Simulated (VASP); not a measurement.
A run of VASP 6.6.1 is set up as follows.

INCAR

```
  PREC = Accurate
  ENCUT = 500
  EDIFF = 1E-6
  ISMEAR = -1
  SIGMA = 0.05
  LREAL = False
  LASPH = True
  NELM = 120
  ALGO = Normal
  ISIF = 2
  LWAVE = False
  LCHARG = False
  GGA = PE
  NBANDS = 16
  GGA_COMPAT = False
```

KPOINTS

```
regular mesh
0
Gamma
  7 7 7
```

The input POSCAR:

```
TiTe
1.0
    3.6067226332      0.0000000000      0.0000000000
    0.0000000000      3.6067226332      0.0000000000
    0.0000000000      0.0000000000      3.6067226332
Ti Te
1 1
Direct
    0.0000000000      0.0000000000      0.0000000000
    0.5000000000      0.5000000000      0.5000000000
```

Potentials or basis: VASP PAW PBE potentials, release 64 (Ti_sv, Te).

Command:

```bash
$ cat potpaw_PBE.64/Ti_sv/POTCAR potpaw_PBE.64/Te/POTCAR > POTCAR
$ mpirun -np 1 vasp_std > vasp.out
```

(1) What does it give for the band gap on the k mesh?

(2) Predict the pressure.

Answers

(1) zero (bands 9 and 10 overlap by 1.77 eV).

(2) -10.2 GPa.

Caveat: the cell stands under tension; spin-orbit coupling is left out, which moves the levels of the heavy elements.

The PBE single point behind this (2 atoms in its input) needed 18 s (wall time) on one MPI rank of Intel Xeon Platinum 8259CL (Skylake/Cascade Lake). The host was shared with other jobs.
